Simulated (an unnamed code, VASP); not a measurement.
## SnSe4 in VASP and in the unnamed code

```xyz
5
Lattice="4.7867 0.0000 0.0000 -2.3933 4.1454 0.0000 0.0000 0.0000 10.2807" Properties=species:S:1:pos:R:3 pbc="T T T"
Sn    0.0000    0.0000    0.0000
Se    0.0000    0.0000    5.1404
Se    0.0000    0.0000    2.7853
Se    0.0000    0.0000    7.4954
Se    0.0000    2.7636    0.0000
```

Alike in both runs: functional PBE; k mesh 12 × 12 × 4; occupations gaussian, width 0.1 eV; no spin polarisation.

The unnamed code relaxed the structure, and its values are those at the end. VASP's run is a single point on that final structure, the one shown.

```csv
,VASP,unnamed code
version,VASP 6.6.1,unnamed code
potentials or method,"VASP PAW PBE potentials, release 64 (Sn_d, Se)","scalar-relativistic, plane waves, PAW"
plane-wave cutoff (eV),520,420
valence electrons in the cell,38,78
```

```csv
,VASP,unnamed code,unnamed code less VASP
gap on the k mesh at the Fermi level (eV),none,none,-
pressure (GPa),0.0,0.0,-0.02
rms of the force components (eV/Å),0.004,0.001,-0.0031
```

A gap of «none» marks a metal or a gap that the smearing closes. The functional is the same, so the differences come from potentials, cutoffs and numerics. VASP's potentials hold 38 valence electrons a cell and the unnamed code's 78, so a difference there can come from the potentials and not from the codes.

Run times:

|  | VASP | unnamed code |
| --- | --- | --- |
| wall time | not given | 6.9 min |
| run on | 1 core | 1 thread |
| processor | Intel Xeon 6975P-C (Granite Rapids) | Intel Xeon at 2.5 GHz (Skylake/Cascade Lake) |
| launch command | `mpirun -np 1 vasp_std > vasp.out` | `dft run input.yaml --threads 1 --pin off --max-ram 2560MiB --backend cpu --events-out ev --progress --plain --runs-dir out` |

Each run was timed once on a host shared with other jobs, which can slow it. The unnamed code's time covers its whole relaxation, of 5 steps. The unnamed code was a development build. These times show the scale of the cost.
